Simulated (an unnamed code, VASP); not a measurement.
**SiC: VASP beside the unnamed code**

The input POSCAR:

```
SiC
1.0
    3.1214865869      0.0000000000      0.0000000000
   -1.5607432935      2.6633366324      0.0000000000
    0.0000000000      0.0000000000      5.0481080951
Si C
2 2
Direct
    0.3332112295      0.6664224589     -0.0007552593
    0.6667887705      0.3335775411      0.4992447407
    0.3321751076      0.6643502152      0.3757552593
    0.6678248924      0.3356497848      0.8757552593
```

INCAR.step1

```
ALGO = Normal
EDIFF = 1E-5
ENCUT = 520
GGA = PE
ISIF = 2
ISMEAR = 0
LASPH = True
LCHARG = False
LREAL = False
LWAVE = True
NBANDS = 16
NELM = 80
PREC = Accurate
SIGMA = 0.01
```

INCAR.step2

```
ALGO = Normal
EDIFF = 1E-7
ENCUT = 520
GGA = PE
HFSCREEN = 0.2079
ISIF = 2
ISMEAR = 0
ISTART = 1
LASPH = True
LCHARG = False
LHFCALC = True
LREAL = False
LWAVE = False
NBANDS = 16
NELM = 80
PREC = Accurate
PRECFOCK = Normal
SIGMA = 0.01
```

Contents of KPOINTS:

```
k-points
0
Gamma
  6 6 4
```

Input for the unnamed code:

```yaml
crystal:
  lattice:
    - [3.1214865869, 0.0, 0.0]
    - [-1.5607432935, 2.6633366324, 0.0]
    - [0.0, 0.0, 5.0481080951]
  atoms:
    - { symbol: Si, position: [0.3332112295, 0.6664224589, -0.0007552593] }
    - { symbol: Si, position: [0.6667887705, 0.3335775411, 0.4992447407] }
    - { symbol: C, position: [0.3321751076, 0.6643502152, 0.3757552593] }
    - { symbol: C, position: [0.6678248924, 0.3356497848, 0.8757552593] }
kpoints:
  mp_grid: { grid: [6, 6, 4] }
  band_path:
    path:
      - [0.0, 0.0, 0.0]
      - [0.5, 0.0, 0.0]
      - [0.3333333333, 0.3333333333, 0.0]
      - [0.0, 0.0, 0.5]
      - [0.5, 0.0, 0.5]
      - [0.3333333333, 0.3333333333, 0.5]
      - [0.328125, 0.335938, 0.0]
    npoints: 1
hamiltonian:
  xc: hse06
scf:
  occupations: { method: fixed }
  n_extra_bands: 5
output:
  forces: true
  stress: true
  eigenvalues: true
```

Change from the starting cell: uniaxial_x strain +1.5%.

Alike in both runs: task single point; functional HSE06; k mesh 6 × 6 × 4; no spin polarisation.

|  | VASP | unnamed code |
| --- | --- | --- |
| version | VASP 6.6.1 | unnamed code |
| potentials or method | VASP PAW PBE potentials, release 64 (Si, C) | plane waves, PAW |
| plane-wave cutoff (eV) | 520 | 420 |
| occupations | gaussian, width 0.01 eV | fixed |
| valence electrons in the cell | 16 | 16 |

VASP gave:

```
gap on the k mesh at the Fermi level (eV)                     : 3.18
pressure (GPa)                                                : -4.9
traceless stress, the component that is largest in VASP (GPa) : -4.20
rms of the force components (eV/Å)                            : 0.012
```

What did the unnamed code give for the same quantities?

gap on the k mesh at the Fermi level (eV): 3.17; pressure (GPa): -4.5; traceless stress, the component that is largest in VASP (GPa): -4.16; rms of the force components (eV/Å): 0.013.

Atom by atom the forces differ by 0.001 eV/Å (rms over components). The unnamed code's warnings: stress exchange threshold loose, stress scf threshold loose.

Time and hardware:

- unnamed code: 90 s of wall time on 2 threads of an Arm Neoverse N1, started by `dft run input.yaml --threads 2 --pin off --max-ram 2211MiB --backend cpu --events-out ev --progress --plain --runs-dir out`.

Each time is that of a single run on a host shared with other jobs, which can slow it. A run may also have computed things that aren't shown. The unnamed code was a development build.
